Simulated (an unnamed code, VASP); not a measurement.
One calculation of FeCuSeO, two programs

File POSCAR:

```
FeCuSeO
1.0
    3.9879940000      0.0000000000      0.0000000000
    0.0000000000      3.9879940000      0.0000000000
    0.0000000000      0.0000000000      9.0206980000
Cu Se Fe O
2 2 2 2
Direct
    0.7500000000      0.2500000000      0.5000000000
    0.2500000000      0.7500000000      0.5000000000
    0.2500000000      0.2500000000      0.3442000000
    0.7500000000      0.7500000000      0.6558000000
    0.2500000000      0.7500000000      0.0000000000
    0.7500000000      0.2500000000      0.0000000000
    0.2500000000      0.2500000000      0.9256000000
    0.7500000000      0.7500000000      0.0744000000
```

INCAR.step1

```
SYSTEM = FeCuSeO
PREC = Accurate ; ENCUT = 660
ISMEAR = 0 ; SIGMA = 0.1315
LREAL = .FALSE. ; LASPH = .TRUE.
NELM = 120 ; NBANDS = 41
GGA = PE ; ALGO = Normal
EDIFF = 1E-5 ; LWAVE = .TRUE.
LCHARG = .FALSE. ; GGA_COMPAT = .FALSE.
```

Contents of INCAR.step2:

```
SYSTEM = FeCuSeO
PREC = Accurate ; ENCUT = 660
EDIFF = 1E-6 ; ISMEAR = 0
SIGMA = 0.1315 ; LREAL = .FALSE.
LASPH = .TRUE. ; NELM = 120
ALGO = Normal ; ISIF = 2
LWAVE = .FALSE. ; LCHARG = .TRUE.
METAGGA = R2SCAN ; LMIXTAU = .TRUE.
LELF = .TRUE. ; LVHAR = .TRUE.
NBANDS = 41 ; ISTART = 1
GGA_COMPAT = .FALSE.
```

File KPOINTS:

```
Automatic mesh
0
G
  9 9 4
  0 0 0
```

Input for the unnamed code:

```yaml
crystal:
  lattice:
    - [3.987994, 0.0, 0.0]
    - [0.0, 3.987994, 0.0]
    - [0.0, 0.0, 9.020698]
  atoms:
    - { symbol: Cu, position: [0.75, 0.25, 0.5] }
    - { symbol: Cu, position: [0.25, 0.75, 0.5] }
    - { symbol: Se, position: [0.25, 0.25, 0.3442] }
    - { symbol: Se, position: [0.75, 0.75, 0.6558] }
    - { symbol: Fe, position: [0.25, 0.75, 0.0] }
    - { symbol: Fe, position: [0.75, 0.25, 0.0] }
    - { symbol: O, position: [0.25, 0.25, 0.9256] }
    - { symbol: O, position: [0.75, 0.75, 0.0744] }
  symmetry: { tolerance: 0.0003 }
kpoints:
  mp_grid: { grid: [9, 9, 4], shift: [0, 0, 0] }
  band_path:
    path:
      - [0.0, 0.0, 0.0]
      - [0.0, 0.5, 0.0]
      - [0.5, 0.5, 0.0]
      - [0.0, 0.0, 0.0]
      - [0.0, 0.0, 0.5]
      - [0.0, 0.5, 0.5]
      - [0.5, 0.5, 0.5]
      - [0.0, 0.0, 0.5]
      - [0.0, 0.5, 0.0]
      - [0.0, 0.5, 0.5]
      - [0.5, 0.5, 0.0]
    npoints: 6
magnetization:
  spin_polarized: false
scf:
  occupations: { method: gaussian, width: 0.1315 }
  lower_state_search: "off"
  max_iter: 200
hamiltonian:
  pseudopotentials: { kind: paw }
  xc: r2scan
basis:
  ecutwfc: 500
  fft_grid_basis: typed
output:
  forces: true
  stress: true
  eigenvalues: true
  bader: true
  populations: true
  elf: true
  write_potential: true
  volumetric_format: npy
  dos:
    e_range: [-12, 8]
    de: 0.05
    projected: { site_lists: { Cu: [Cu], Fe: [Fe], O: [O], Se: [Se] } }
checkpoint:
  read: saved_state
```

Alike in both runs: task single point; functional r2SCAN; k mesh 9 × 9 × 4; occupations gaussian, width 0.1315 eV; no spin polarisation.

|  | VASP | unnamed code |
| --- | --- | --- |
| version | VASP 6.6.1 | unnamed code |
| potentials or method | VASP PAW PBE potentials, release 64 (Cu, Se, Fe, O) | PAW plane waves |
| plane-wave cutoff (eV) | 660 | 500 |
| valence electrons in the cell | 62 | 114 |

|  | VASP | unnamed code | unnamed code less VASP |
| --- | --- | --- | --- |
| pressure (GPa) | -15.0 | -15.1 | -0.09 |
| traceless stress, the component that is largest in VASP (GPa) | 8.61 | 8.75 | +0.139 |
| rms of the force components (eV/Å) | 0.547 | 0.555 | +0.0072 |

VASP's potentials were made for PBE, not for r2SCAN. Atom by atom the forces differ by 0.009 eV/Å (rms over components). VASP's potentials hold 62 valence electrons a cell and the unnamed code's 114, so a difference there can come from the potentials and not from the codes.
